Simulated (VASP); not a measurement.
# Ta in VASP: relaxation of the atoms with PBEsol

Aim: the relaxation of the atoms of Ta with PBEsol.

Everything below comes from runs of VASP 6.6.1. Logs are shortened: lines on timing, memory, paths and dates and some standing lists are left out, and cuts for length are marked.

### Step 1. The cell of the first run

The cell holds a slab with vacuum, 5 atoms: a = 3.281 Å, b = 3.281 Å, c = 23.561 Å, α = 90.00°, β = 90.00°, γ = 90.00°.

### Step 2. Relaxation of the atoms, PBEsol

The input, INCAR:

```
PREC     = Accurate       # precision mode
ENCUT    = 520            # plane-wave cutoff, eV
EDIFF    = 1E-6           # SCF threshold, eV
ISMEAR   = 0              # smearing method
SIGMA    = 0.1            # smearing width, eV
LREAL    = False          # projectors in reciprocal space
LASPH    = True           # aspherical terms in the spheres
NELM     = 100            # most SCF steps
ALGO     = Normal         # electronic algorithm
ISIF     = 2              # what is computed and relaxed
LWAVE    = False          # write WAVECAR
LCHARG   = False          # write CHGCAR
LDIPOL   = True         
IDIPOL   = 3            
DIPOL    = 0.5 0.5 0.500
GGA      = PS             # functional
IBRION   = 2              # ionic algorithm
NSW      = 90             # ionic steps
EDIFFG   = -0.03          # ionic threshold
```

The input, KPOINTS:

```
Automatic mesh
0
Gamma
  9 9 1
```

The input, POSCAR:

```
Ta
1.0
    3.2805195245      0.0000000000      0.0000000000
    0.0000000000      3.2805195245      0.0000000000
    0.0000000000      0.0000000000     23.5610390491
Ta
5
Selective dynamics
Direct
    0.5000000000      0.5000000000      0.3607650742  F F F
    0.0000000000      0.0000000000      0.4303825371  F F F
    0.5000000000      0.5000000000      0.5000000000  T T T
    0.0000000000      0.0000000000      0.5696174629  T T T
    0.5000000000      0.5000000000      0.6392349258  T T T
```

Potentials or basis: VASP PAW PBE potentials, release 64 (Ta_pv).

Command:

```sh
cat potpaw_PBE.64/Ta_pv/POTCAR > POTCAR
mpirun -np 1 vasp_std > vasp.out
```

OUTCAR:

```text
PREC = Accurate
   ENCUT = 520
   EDIFF = 1E-6
   ISMEAR = 0
   LREAL = False
   LASPH = True
   NELM = 100
   ISIF = 2
   GGA = PS
   IBRION = 2
   NSW = 90
   EDIFFG = -0.03

 ion  position               nearest neighbor table
   1  0.500  0.500  0.361-   2 2.84   2 2.84   2 2.84   2 2.84   3 3.28
   2  0.000  0.000  0.430-   1 2.84   3 2.84   1 2.84   3 2.84   1 2.84   3 2.84   1 2.84   3 2.84
                             4 3.28
   3  0.500  0.500  0.500-   2 2.84   4 2.84   2 2.84   4 2.84   2 2.84   4 2.84   2 2.84   4 2.84
                             1 3.28   5 3.28
   4  0.000  0.000  0.570-   3 2.84   5 2.84   3 2.84   5 2.84   3 2.84   5 2.84   3 2.84   5 2.84
                             2 3.28
   5  0.500  0.500  0.639-   4 2.84   4 2.84   4 2.84   4 2.84   3 3.28

  LATTYP: Found a simple tetragonal cell.
 ALAT       =     3.2805195245
 C/A-ratio  =     7.1821060272

  Lattice vectors:

 A1 = (   3.2805195245,   0.0000000000,   0.0000000000)
 A2 = (   0.0000000000,   3.2805195245,   0.0000000000)
 A3 = (   0.0000000000,   0.0000000000,  23.5610390491)

Analysis of symmetry for initial positions (statically):
=====================================================================
 Subroutine PRICEL returns:
 Original cell was already a primitive cell.

 Routine SETGRP: Setting up the symmetry group for a
 simple tetragonal supercell.

 Subroutine GETGRP returns: Found 16 space group operations
 (whereof 16 operations were pure point group operations)
 out of a pool of 16 trial point group operations.

The static configuration has the point symmetry D_4h.

Analysis of symmetry for dynamics (positions and initial velocities):
=====================================================================
 Subroutine PRICEL returns:
 Original cell was already a primitive cell.

 Routine SETGRP: Setting up the symmetry group for a
 simple tetragonal supercell.

 Subroutine GETGRP returns: Found 16 space group operations
 (whereof 16 operations were pure point group operations)
 out of a pool of 16 trial point group operations.

[... 150 lines left out ...]

 number of electron      55.0000017 magnetization

 Free energy of the ion-electron system (eV)
  ---------------------------------------------------
  ext. energy  EPLUGINS =         0.00000000
  ---------------------------------------------------
  free energy    TOTEN  =       -58.69326750 eV

  energy without entropy =      -58.66663954  energy(sigma->0) =      -58.67995352

------------------------ aborting loop because EDIFF is reached ----------------------------------------

  FORCE on cell =-STRESS in cart. coord.  units (eV):
  Direction    XX          YY          ZZ          XY          YZ          ZX
  --------------------------------------------------------------------------------------
  -------------------------------------------------------------------------------------
  Total       -6.4521275     -6.4521275     -4.8468779      0.0000000      0.0000000      0.0000000
  in kB      -40.7693539    -40.7693539    -30.6261895      0.0000000      0.0000000      0.0000000
  external PRESSURE =     -37.3882991 kB  Pullay stress =       0.0000000 kB
[... 98 lines left out ...]
  FREE ENERGIE OF THE ION-ELECTRON SYSTEM (eV)
  ---------------------------------------------------
  free  energy   TOTEN  =       -58.8474937945 eV

  energy  without entropy=      -58.8202760545  energy(sigma->0) =      -58.83388492

 dipolmoment           0.000000      0.000000      0.006782 electrons x Angstroem

[... ionic steps 4 to 8 ...]

--------------------------------------- Ionic step        9  -------------------------------------------

 number of electron      55.0000019 magnetization

------------------------ aborting loop because EDIFF is reached ----------------------------------------

 vacuum level on the upper side and lower side of the slab       (xc-potential included)        -0.133         0.116

  FORCE on cell =-STRESS in cart. coord.  units (eV):
  Direction    XX          YY          ZZ          XY          YZ          ZX
  --------------------------------------------------------------------------------------
  -------------------------------------------------------------------------------------
  Total       -3.3626817     -3.3626817     -1.9084582      0.0000000      0.0000000      0.0000000
  in kB      -21.2479309    -21.2479309    -12.0590621      0.0000000      0.0000000      0.0000000
  external PRESSURE =     -18.1849746 kB  Pullay stress =       0.0000000 kB
[... 65 lines left out ...]
--------------------------------------- Ionic step       11  -------------------------------------------

 number of electron      55.0000019 magnetization

 dipolmoment           0.000000      0.000000     -0.014725 electrons x Angstroem

 Free energy of the ion-electron system (eV)
  ---------------------------------------------------
  ext. energy  EPLUGINS =         0.00000000
  ---------------------------------------------------
  free energy    TOTEN  =       -58.87401025 eV

  energy without entropy =      -58.84794295  energy(sigma->0) =      -58.86097660

 E-fermi :  -0.4084     XC(G=0):  -5.4823

 val. band max:       -0.4098823015   @ k =   0.4444   0.1111   0.0000
 cond. band min:      -0.4016166465   @ k =   0.3333   0.0000   0.0000
 fundamental gap:      0.0082656550
 Fermi energy:        -0.4084364782

 k-point     1 :       0.0000    0.0000    0.0000
  band No.  band energies     occupation
      1     -35.1623      2.00000
      2     -34.9920      2.00000
      3     -34.9920      2.00000
      4     -34.9442      2.00000
      5     -34.7857      2.00000
      6     -34.7857      2.00000
[... 529 lines left out ...]
     32       1.6305      0.00000
     33       2.0672      0.00000

------------------------ aborting loop because EDIFF is reached ----------------------------------------

 vacuum level on the upper side and lower side of the slab       (xc-potential included)        -0.317        -0.048

  FORCE on cell =-STRESS in cart. coord.  units (eV):
  Direction    XX          YY          ZZ          XY          YZ          ZX
  --------------------------------------------------------------------------------------
  -------------------------------------------------------------------------------------
  Total       -3.7206620     -3.7206620     -2.4872897      0.0000000     -0.0000000     -0.0000000
  in kB      -23.5099179    -23.5099179    -15.7165514      0.0000000     -0.0000000     -0.0000000
  external PRESSURE =     -20.9121290 kB  Pullay stress =       0.0000000 kB
[... 20 lines left out ...]
  FREE ENERGIE OF THE ION-ELECTRON SYSTEM (eV)
  ---------------------------------------------------
  free  energy   TOTEN  =       -58.8740102474 eV

  energy  without entropy=      -58.8479429545  energy(sigma->0) =      -58.86097660

 reached required accuracy - stopping structural energy minimisation

 vacuum level on the upper side and lower side of the slab         3.235         3.509
```

OSZICAR:

```text
N       E                     dE             d eps       ncg     rms          rms(c)
DAV:   1     0.457290107814E+03    0.45729E+03   -0.30730E+04  1238   0.143E+03
DAV:   2    -0.433460525160E+02   -0.50064E+03   -0.49326E+03  1182   0.381E+02
DAV:   3    -0.652871105333E+02   -0.21941E+02   -0.21439E+02  1310   0.688E+01
[... 137 lines left out ...]
DAV:   3    -0.588746447248E+02   -0.59086E-03   -0.71820E-03  1411   0.367E-01    0.101E-01
DAV:   4    -0.588740105978E+02    0.63413E-03   -0.42612E-03  1476   0.267E-01    0.222E-02
DAV:   5    -0.588740195266E+02   -0.89288E-05   -0.20831E-04  1348   0.715E-02    0.196E-02
DAV:   6    -0.588740099369E+02    0.95896E-05   -0.83174E-05  1347   0.490E-02    0.590E-03
DAV:   7    -0.588740102474E+02   -0.31046E-06   -0.60720E-06  1083   0.156E-02
  11 F= -.58874010E+02 E0= -.58860977E+02  d E =-.223607E-04
```

CONTCAR:

```text
Ta
   1.00000000000000
     3.2805195244999998    0.0000000000000000    0.0000000000000000
     0.0000000000000000    3.2805195244999998    0.0000000000000000
     0.0000000000000000    0.0000000000000000   23.5610390490999997
  Ta
     5
Selective dynamics
Direct
     0.5000000000000000    0.5000000000000000    0.3607650742000033   F   F   F
     0.0000000000000000    0.0000000000000000    0.4303825371000016   F   F   F
     0.5000000000000000    0.5000000000000000    0.5002583943592468   T   T   T
     0.0000000000000000    0.0000000000000000    0.5711286317257882   T   T   T
     0.5000000000000000    0.5000000000000000    0.6310742133781326   T   T   T

  0.00000000E+00  0.00000000E+00  0.00000000E+00
  0.00000000E+00  0.00000000E+00  0.00000000E+00
  0.00000000E+00  0.00000000E+00  0.00000000E+00
  0.00000000E+00  0.00000000E+00  0.00000000E+00
  0.00000000E+00  0.00000000E+00  0.00000000E+00
```

Wall time 16 min (1 thread of Intel Xeon Platinum 8488C (Sapphire Rapids), shared host); peak memory 0.36 GiB.

What came out:

```yaml
Free_energy: -58.8740 eV
Energy_gained_by_relaxing: 36.1 meV/atom
Ionic_steps: 11
Band_gap_on_the_k_mesh: zero (an odd number of electrons rules out a gap without spin polarisation)
```

The path:
```
step  energy change (eV)  largest force on free atoms (eV/Å)  pressure (GPa)
   1              0.0000                              1.4996           -3.74
   2             -0.1422                              0.6514           -3.17
   3             -0.1542                              0.4649           -2.92
   4             -0.1691                              0.2078           -2.75
   5             -0.1730                              0.1391           -2.58
   6             -0.1731                              0.1246           -2.59
   7             -0.1751                              0.1115           -2.51
   8             -0.1794                              0.0710           -2.28
   9             -0.1791                              0.0765           -1.82
  10             -0.1807                              0.0321           -2.07
  11             -0.1807                              0.0257           -2.09
```

Final structure:
```
Ta
1.0
     3.28052    0.00000    0.00000
     0.00000    3.28052    0.00000
     0.00000    0.00000   23.56104
Ta
5
Direct
  0.50000 0.50000 0.36077
  0.00000 0.00000 0.43038
  0.50000 0.50000 0.50026
  0.00000 0.00000 0.57113
  0.50000 0.50000 0.63107
```

Caveat: the PAW data sets were made with another functional, which shifts forces and pressure a little; spin-orbit coupling is left out, which moves the levels of the heavy elements.
